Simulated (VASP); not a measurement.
The system is Gd.

```
Gd
1.0
     3.62900    0.00000    0.00000
    -1.81450    3.14281    0.00000
     0.00000    0.00000    5.79600
Gd
2
Cartesian
  0.0000 2.0952 1.4490
  1.8145 1.0476 4.3470
```

Base run:

| Item | Value |
| --- | --- |
| Program | VASP 6.6.1 |
| Functional | PBE |
| Potentials or basis | VASP PAW PBE potentials, release 64 (Gd) |
| Cutoff | 520 eV |
| k mesh | 9 × 9 × 5 |
| Occupations | fermi-dirac, width 0.1 eV |
| Spin | collinear spin, ferromagnetic start |
| Starting moments | [5.295, 5.295] μB |
| Fixed moment | 10.59 μB |
| Hubbard terms | Gd f U = 6.4 eV |

Its results: pressure 5.0 GPa; site moments Gd +6.31 μB.

Q: The run is repeated on the same cell with these changes: fixed moment from 10.59 μB to 5.29 μB; moments at the start from [5.3, 5.3] to [2.64, 2.64]. What comes out?

A: Pressure 6.8 GPa; site moments Gd +4.16 μB.

Caveats: the cell stands under pressure; the total moment is fixed, so each spin has its own Fermi level and the state may be an excited one.

Timing: of two timed runs behind this (PBE+U single point; inputs of 2 atoms), the shorter needed 6.1 min of wall time and the longer 15 min, on one MPI rank of Intel Xeon Platinum 8175M (Skylake/Cascade Lake). Launch command: `mpirun -np 1 vasp_std > vasp.out`. The hosts were shared with other jobs.
